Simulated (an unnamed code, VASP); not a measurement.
**SnSe: VASP beside the unnamed code**

```
CELL_PARAMETERS angstrom
0.00000 2.98489 2.98489
2.98489 0.00000 2.98489
2.98489 2.98489 0.00000
ATOMIC_POSITIONS crystal
Sn 0.00000 0.00000 0.00000
Se 0.50000 0.50000 0.50000
```

Alike in both runs: task single point; functional PBE; k mesh 6 × 6 × 6; no spin polarisation.

|  | VASP | unnamed code |
| --- | --- | --- |
| version | VASP 6.6.1 | unnamed code |
| potentials or method | VASP PAW PBE potentials, release 64 (Sn_d, Se) | plane waves, PAW |
| plane-wave cutoff (eV) | 520 | 420 |
| occupations | gaussian, width 0.01 eV | fixed |
| valence electrons in the cell | 20 | 30 |

```csv
,VASP,unnamed code,unnamed code less VASP
gap on the k mesh at the Fermi level (eV),0.69,0.69,-0.001
pressure (GPa),2.0,2.0,+0.02
```

VASP's potentials hold 20 valence electrons a cell and the unnamed code's 30, so a difference there can come from the potentials and not from the codes.

How long it took:

|  | VASP | unnamed code |
| --- | --- | --- |
| wall time | not given | 0.46 s |
| run on | 1 core | 4 threads |
| processor | Intel Xeon 6975P-C (Granite Rapids) | not recorded |
| launch command | `mpirun -np 1 vasp_std > vasp.out` | `dft run input.yaml --threads 4 --pin off --max-ram 3686MiB --backend cpu --events-out ev --progress --plain --runs-dir out` |

Each time is that of a single run on a host shared with other jobs, which can slow it. A time includes anything else that the run computed. The unnamed code was a development build. These times show the scale of the cost.
